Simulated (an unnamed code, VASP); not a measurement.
Y3NbN4 in VASP and in the unnamed code

```xyz
8
Lattice="5.4190 0.0000 0.0000 -2.7095 4.6930 0.0000 0.0000 0.0000 5.6192" Properties=species:S:1:pos:R:3 pbc="T T T"
Y     2.7095    0.0000    4.2302
Y    -1.3548    2.3465    4.2302
Y     1.3548    2.3465    4.2302
Nb    0.0000    0.0000    1.4351
N     0.0000    3.1287    5.5465
N     2.7095    1.5643    5.5465
N     0.0000    0.0000    5.5660
N     0.0000    0.0000    4.4105
```

Alike in both runs: task single point; functional PBE; k mesh 6 × 6 × 4; occupations gaussian, width 0.1 eV; collinear spin.

|  | VASP | unnamed code |
| --- | --- | --- |
| version | VASP 6.6.1 | unnamed code |
| potentials or method | VASP PAW PBE potentials, release 64 (Y_sv, Nb_sv, N) | scalar-relativistic, plane waves, PAW |
| plane-wave cutoff (eV) | 520 | 420 |
| valence electrons in the cell | 66 | 66 |

|  | VASP | unnamed code | unnamed code less VASP |
| --- | --- | --- | --- |
| gap on the k mesh at the Fermi level (eV) | none | none | - |
| rms of the force components (eV/Å) | 5.936 | 5.886 | -0.0499 |
| net moment per atom (μB) | 0.00 | 0.14 | +0.138 |
| size of the moment on the site where the two differ most (μB) | 0.00 | 0.21 | +0.214 |

The net moments are unlike, so the other rows may belong to different states. Site moments also hang on the region over which each program counts them. Atom by atom the forces differ by 0.163 eV/Å (rms over components). A gap of «none» marks a metal or a gap that the smearing closes. The unnamed code's warnings: no starting moments.

Noted on VASP's run: the standard files for N, O and F lose accuracy on very short bonds.

Run times:

- unnamed code: 27 s of wall time on 1 thread of an Intel Xeon Platinum 8581C (Emerald Rapids), started by `dft run input.yaml --threads 1 --pin off --max-ram 2560MiB --backend cpu --events-out ev --progress --plain --runs-dir out`.

Each time is that of a single run on a shared host, so it is rough. A time includes anything else that the run computed. The unnamed code was a development build.
